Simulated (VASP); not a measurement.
# HfAl3N4 (I4/mmm) in VASP: notebook, part 2 of 3

VASP 6.6.1.

## Step 3: Single point, PBE

This run uses another cell than the first one, of 13.45 Å³/atom.

Input file INCAR:

```
SYSTEM = HfAl3N4
PREC     = Accurate       ! precision mode
ENCUT    = 520            ! plane-wave cutoff, eV
EDIFF    = 1E-7           ! SCF threshold, eV
ISMEAR   = 0              ! smearing method
SIGMA    = 0.1            ! smearing width, eV
LREAL    = .FALSE.        ! projectors in reciprocal space
LASPH    = .TRUE.         ! aspherical terms in the spheres
NELM     = 100            ! most SCF steps
ALGO     = Normal         ! electronic algorithm
ISIF     = 2              ! what is computed and relaxed
LWAVE    = .FALSE.        ! write WAVECAR
LCHARG   = .FALSE.        ! write CHGCAR
GGA      = PE             ! functional
NBANDS   = 30             ! bands
```

Input file KPOINTS:

```
Automatic mesh
0
G
  6 6 6
  0 0 0
```

Input file POSCAR:

```
HfAl3N4
1.0
   -2.3784327600      2.3784327600      4.7568655300
    2.3784327600     -2.3784327600      4.7568655300
    2.3784327600      2.3784327600     -4.7568655300
Hf Al N
1 3 4
Direct
    0.5000000000      0.5000000000      0.0000000000
    0.0000000000      0.0000000000      0.0000000000
    0.7500000000      0.2500000000      0.5000000000
    0.2500000000      0.7500000000      0.5000000000
    0.7500000000      0.7500000000      0.0000000000
    0.2500000000      0.2500000000      0.0000000000
    0.5000000000      0.0000000000      0.5000000000
    0.0000000000      0.5000000000      0.5000000000
```

Potentials or basis: VASP PAW PBE potentials, release 64 (Hf_pv, Al, N).

On the command line:

```
cat potpaw_PBE.64/Hf_pv/POTCAR potpaw_PBE.64/Al/POTCAR potpaw_PBE.64/N/POTCAR > POTCAR
mpirun -np 1 vasp_std > vasp.out
```

OUTCAR:

```text
SYSTEM = HfAl3N4
   PREC = Accurate
   ENCUT = 520
   EDIFF = 1E-7
   ISMEAR = 0
   LREAL = .FALSE.
   LASPH = .TRUE.
   NELM = 100
   ISIF = 2
   GGA = PE

 ion  position               nearest neighbor table
   1  0.500  0.500  0.000-   7 2.38   8 2.38   7 2.38   8 2.38   5 2.38   6 2.38   2 3.36   2 3.36
                             2 3.36   2 3.36   4 3.36   3 3.36   4 3.36   4 3.36   3 3.36   3 3.36
   2  0.000  0.000  0.000-   7 2.38   8 2.38   8 2.38   7 2.38   5 2.38   6 2.38   1 3.36   1 3.36
                             1 3.36   1 3.36   4 3.36   4 3.36   3 3.36   3 3.36   3 3.36   4 3.36
   3  0.750  0.250  0.500-   5 2.38   6 2.38   5 2.38   6 2.38   7 2.38   8 2.38   4 3.36   4 3.36
                             4 3.36   4 3.36   2 3.36   2 3.36   1 3.36   1 3.36   1 3.36   2 3.36
   4  0.250  0.750  0.500-   5 2.38   6 2.38   6 2.38   5 2.38   7 2.38   8 2.38   3 3.36   3 3.36
                             3 3.36   3 3.36   2 3.36   1 3.36   2 3.36   2 3.36   1 3.36   1 3.36
   5  0.750  0.750  0.000-   3 2.38   4 2.38   3 2.38   4 2.38   1 2.38   2 2.38
   6  0.250  0.250  0.000-   3 2.38   4 2.38   4 2.38   3 2.38   1 2.38   2 2.38
   7  0.500  0.000  0.500-   1 2.38   2 2.38   1 2.38   2 2.38   3 2.38   4 2.38
   8  0.000  0.500  0.500-   1 2.38   2 2.38   2 2.38   1 2.38   3 2.38   4 2.38

  LATTYP: Found a body centered tetragonal cell.
 ALAT       =     4.7568655200
 C/A-ratio  =     2.0000000042

  Lattice vectors:

 A1 = (  -2.3784327600,   2.3784327600,   4.7568655300)
 A2 = (   2.3784327600,  -2.3784327600,   4.7568655300)
 A3 = (   2.3784327600,   2.3784327600,  -4.7568655300)

Analysis of symmetry for initial positions (statically):
=====================================================================
 Subroutine PRICEL returns:
 Original cell was already a primitive cell.

 Routine SETGRP: Setting up the symmetry group for a
 body centered tetragonal supercell.

 Subroutine GETGRP returns: Found 16 space group operations
 (whereof 16 operations were pure point group operations)
 out of a pool of 16 trial point group operations.

The static configuration has the point symmetry D_4h.

Analysis of symmetry for dynamics (positions and initial velocities):
=====================================================================
 Subroutine PRICEL returns:
 Original cell was already a primitive cell.

 Routine SETGRP: Setting up the symmetry group for a
 body centered tetragonal supercell.

 Subroutine GETGRP returns: Found 16 space group operations
 (whereof 16 operations were pure point group operations)
 out of a pool of 16 trial point group operations.

The dynamic configuration has the point symmetry D_4h.

 Subroutine INISYM returns: Found 16 space group operations
 (whereof 16 operations are pure point group operations),
 and found     1 'primitive' translations

----------------------------------------------------------------------------------------

                                     Primitive cell

  volume of cell :     107.6373

  direct lattice vectors                    reciprocal lattice vectors
    -2.378432760  2.378432760  4.756865530     0.000000000  0.210222466  0.105111233
     2.378432760 -2.378432760  4.756865530     0.210222466  0.000000000  0.105111233
     2.378432760  2.378432760 -4.756865530     0.210222466  0.210222466  0.000000000

  length of vectors
     5.825946658  5.825946658  5.825946658     0.235035862  0.235035862  0.297299463

  position of ions in fractional coordinates (direct lattice)
[... 74 lines left out ...]
   number of dos      NEDOS =    301   number of ions     NIONS =      8
   total plane-waves  NPLWV = 110592
   dimension x,y,z NGX =    48 NGY =   48 NGZ =   48
   dimension x,y,z NGXF=    96 NGYF=   96 NGZF=   96
   ions per type =               1   3   4
   NGX,Y,Z   is equivalent  to a cutoff of  13.70, 13.70, 13.70 a.u.
   NGXF,Y,Z  is equivalent  to a cutoff of  27.39, 27.39, 27.39 a.u.
 SYSTEM =  HfAl3N4
   PREC   = accura    normal or accurate (medium, high low for compatibility)
   ISTART =      0    job   : 0-new  1-cont  2-samecut
   ICHARG =      2    charge: 1-file 2-atom 10-const
   ISPIN  =      1    spin polarized calculation?
   LNONCOLLINEAR =      F non collinear calculations
   LSORBIT =      F    spin-orbit coupling
   LASPH  =      T    aspherical Exc in radial PAW
   ENCUT  =  520.0 eV  38.22 Ry    6.18 a.u.  10.83 10.83 10.83*2*pi/ulx,y,z
   NELM   =    100;   NELMIN=  2; NELMDL= -5     # of ELM steps
   EDIFF  = 0.1E-06   stopping-criterion for ELM
   LREAL  =      F    real-space projection
   EDIFFG = 0.1E-05   stopping-criterion for IOM
   NSW    =      0    number of steps for IOM
   IBRION =     -1    ionic relax: 0-MD 1-quasi-New 2-CG
   NFREE  =      0    steps in history (QN), initial steepest desc. (CG)
   ISIF   =      2    stress and relaxation
   ISYM   =      2    0-nonsym 1-usesym 2-fastsym
   POTIM  = 0.5000    time-step for ionic-motion
   TEBEG  =    0.0;   TEEND  =   0.0 temperature during run
   PSTRESS=    0.0 pullay stress
   NELECT =      39.0000    total number of electrons
   NUPDOWN=      -1.0000    fix difference up-down
   EMIN   =  10.00;   EMAX   =-10.00  energy-range for DOS
   EFERMI =   0.00;   METHOD = LEGACY
   ISMEAR =     0;   SIGMA  =   0.10  broadening in eV -4-tet -1-fermi 0-gaus
   EFERMI_NEDOS =   21; number of points for ismear=-14 and -15
   IALGO  =     38    algorithm
   IMIX   =      4    mixing-type and parameters
     AMIX     =   0.40;   BMIX     =  1.00
     AMIX_MAG =   1.60;   BMIX_MAG =  1.00
  volume/ion in A,a.u.               =      13.45        90.80
  Fermi-wavevector in a.u.,A,eV,Ry     =   1.167102  2.205503 18.532865  1.362127
  Thomas-Fermi vector in A             =   2.303607
   LORBIT       =      0    0 simple, 1 ext, 2 COOP (PROOUT), +10 PAW based schemes
   GGA     = PE    functional components
   LHFCALC =     F    Hartree Fock is set to
   AEXX    =    0.0000 exact exchange contribution
   IVDW    =     0    specifies the selected vdW correction
   LEPSILON=     F    determine dielectric tensor
   LRPA    =     F    only Hartree local field effects (RPA)
 non-spin polarized calculation
 Gauss-broadening in eV      SIGMA  =   0.10
  energy-cutoff  :      520.00
  volume of cell :      107.64
 maximum number of plane-waves:      2919
 NGX is ok and might be reduce to    48

 number of electron      39.0000001 magnetization

 Free energy of the ion-electron system (eV)
  ---------------------------------------------------
  ext. energy  EPLUGINS =         0.00000000
  ---------------------------------------------------
  free energy    TOTEN  =       -58.34785887 eV

  energy without entropy =      -58.33615286  energy(sigma->0) =      -58.34200587

 E-fermi :   7.0964     XC(G=0): -10.6380

 val. band max:        7.0801351179   @ k =   0.1667   0.1667   0.0000
 cond. band min:       7.1074539199   @ k =   0.1667  -0.0000   0.0000
 fundamental gap:      0.0273188020
 Fermi energy:         7.0963824698

 k-point     1 :       0.0000    0.0000    0.0000
  band No.  band energies     occupation
      1     -25.7078      2.00000
      2     -25.6729      2.00000
      3     -25.6729      2.00000
      4      -9.2635      2.00000
      5      -7.6692      2.00000
      6      -7.5157      2.00000
[... 781 lines left out ...]
     29      12.3220      0.00000
     30      12.7049      0.00000

 [... further k-points ...]

------------------------ aborting loop because EDIFF is reached ----------------------------------------

  FORCE on cell =-STRESS in cart. coord.  units (eV):
  Direction    XX          YY          ZZ          XY          YZ          ZX
  --------------------------------------------------------------------------------------
  -------------------------------------------------------------------------------------
  Total      -23.3283903    -23.3283903    -23.3260609      0.0000000     -0.0000000      0.0000000
  in kB     -347.2423868   -347.2423868   -347.2077133      0.0000000     -0.0000000      0.0000000
  external PRESSURE =    -347.2308290 kB  Pullay stress =       0.0000000 kB

 VOLUME and BASIS-vectors are now :
 -----------------------------------------------------------------------------
  energy-cutoff  :      520.00
  volume of cell :      107.64
      direct lattice vectors                 reciprocal lattice vectors
    -2.378432760  2.378432760  4.756865530     0.000000000  0.210222466  0.105111233
     2.378432760 -2.378432760  4.756865530     0.210222466  0.000000000  0.105111233
     2.378432760  2.378432760 -4.756865530     0.210222466  0.210222466  0.000000000

 POSITION                                       TOTAL-FORCE (eV/Angst)
 -----------------------------------------------------------------------------------
      0.00000      0.00000      4.75687        -0.000000     -0.000000     -0.000000
      0.00000      0.00000      0.00000        -0.000000     -0.000000     -0.000000
      0.00000      2.37843      2.37843        -0.000000     -0.000000     -0.000000
      2.37843      0.00000      2.37843        -0.000000     -0.000000     -0.000000
      0.00000      0.00000      7.13530        -0.000000     -0.000000     -0.355908
      0.00000      0.00000      2.37843         0.000000      0.000000      0.355908
      0.00000      2.37843      0.00000        -0.000000     -0.000000     -0.000000
      2.37843      0.00000      0.00000        -0.000000     -0.000000     -0.000000
 -----------------------------------------------------------------------------------
    total drift:                               -0.000000      0.000000      0.000000

  FREE ENERGIE OF THE ION-ELECTRON SYSTEM (eV)
  ---------------------------------------------------
  free  energy   TOTEN  =       -58.3478588702 eV

  energy  without entropy=      -58.3361528650  energy(sigma->0) =      -58.34200587
```

Run time: 1.7 min. Hardware: 1 thread of AMD EPYC 9R45 (Zen 5), shared host; peak memory 0.34 GiB.

What came out:

```
Free energy            : -58.3479 eV
Pressure               : -34.7 GPa
Largest force          : 0.356 eV/Å
Band gap on the k mesh : zero (an odd number of electrons rules out a gap without spin polarisation)
```

Forces in eV/Å, atoms in the order of the input:
```
Hf   0.000  0.000  0.000
Al   0.000  0.000  0.000
Al   0.000  0.000  0.000
Al   0.000  0.000  0.000
N    0.000  0.000 -0.356
N    0.000  0.000  0.356
N    0.000  0.000  0.000
N    0.000  0.000  0.000
```

Caveat: the cell stands under tension; spin-orbit coupling is left out, which moves the levels of the heavy elements; an odd number of electrons without spin polarisation forces a metal; a magnetic or distorted state may lie lower.

## Step 4: Single point, PBE

Input file INCAR:

```
PREC = Accurate
ENCUT = 520
EDIFF = 1E-6
ISMEAR = 0
SIGMA = 0.1
LREAL = F
LASPH = T
NELM = 100
ALGO = Normal
ISIF = 2
LWAVE = F
LCHARG = F
GGA = PE
NBANDS = 30
```

Input file KPOINTS:

```
regular mesh
0
Gamma
  12 12 12
```

Input file POSCAR:

```
HfAl3N4
1.0
   -2.1482248694      2.1482248694      4.1734921907
    2.1482248694     -2.1482248694      4.1734921907
    2.1482248694      2.1482248694     -4.1734921907
Hf Al N
1 3 4
Direct
    0.5000000000      0.5000000000      0.0000000000
    0.0000000000      0.0000000000      0.0000000000
    0.7500000000      0.2500000000      0.5000000000
    0.2500000000      0.7500000000      0.5000000000
    0.7663160478      0.7663160478      0.0000000000
    0.2336839522      0.2336839522      0.0000000000
    0.5000000000      0.0000000000      0.5000000000
    0.0000000000      0.5000000000      0.5000000000
```

On the command line:

```
cat potpaw_PBE.64/Hf_pv/POTCAR potpaw_PBE.64/Al/POTCAR potpaw_PBE.64/N/POTCAR > POTCAR
mpirun -np 1 vasp_std > vasp.out
```

Wall time 4.1 min (1 thread of AMD EPYC 9R45 (Zen 5), shared host); peak memory 0.44 GiB.

Results (log left out):

```
Free energy            : -63.0229 eV
Pressure               : -0.9 GPa
Largest force          : 0.075 eV/Å
Band gap on the k mesh : zero (an odd number of electrons rules out a gap without spin polarisation)
```

Forces on the atoms (eV/Å):
```
Hf   0.000  0.000  0.000
Al   0.000  0.000  0.000
Al   0.000  0.000  0.000
Al   0.000  0.000  0.000
N    0.000  0.000 -0.075
N    0.000  0.000  0.075
N    0.000  0.000  0.000
N    0.000  0.000  0.000
```

Levels at points of the mesh, in eV from the Fermi level:
| k point | band 16 | band 17 | band 18 | band 19 | band 20 | band 21 | band 22 | band 23 |
| --- | --- | --- | --- | --- | --- | --- | --- | --- |
| (0.00, 0.00, 0.00) | -5.01 | -3.82 | -3.35 | -3.35 | -1.57 | -0.31 | 1.04 | 1.04 |
| (0.50, 0.00, 0.00) | -5.12 | -5.03 | -4.37 | -4.32 | 0.23 | 1.97 | 2.16 | 2.63 |
| (0.50, 0.50, 0.00) | -4.74 | -4.60 | -4.58 | -4.55 | 1.64 | 2.33 | 2.56 | 2.78 |
| (0.50, 0.50, 0.50) | -5.34 | -5.34 | -3.83 | -3.83 | -1.36 | -1.36 | -1.03 | -0.42 |

Caveat: spin-orbit coupling is left out, which moves the levels of the heavy elements; an odd number of electrons without spin polarisation forces a metal; a magnetic or distorted state may lie lower.

[end of part 2 of 3]

The gap in the log of VASP goes by the Fermi energy; the results here count the filled bands.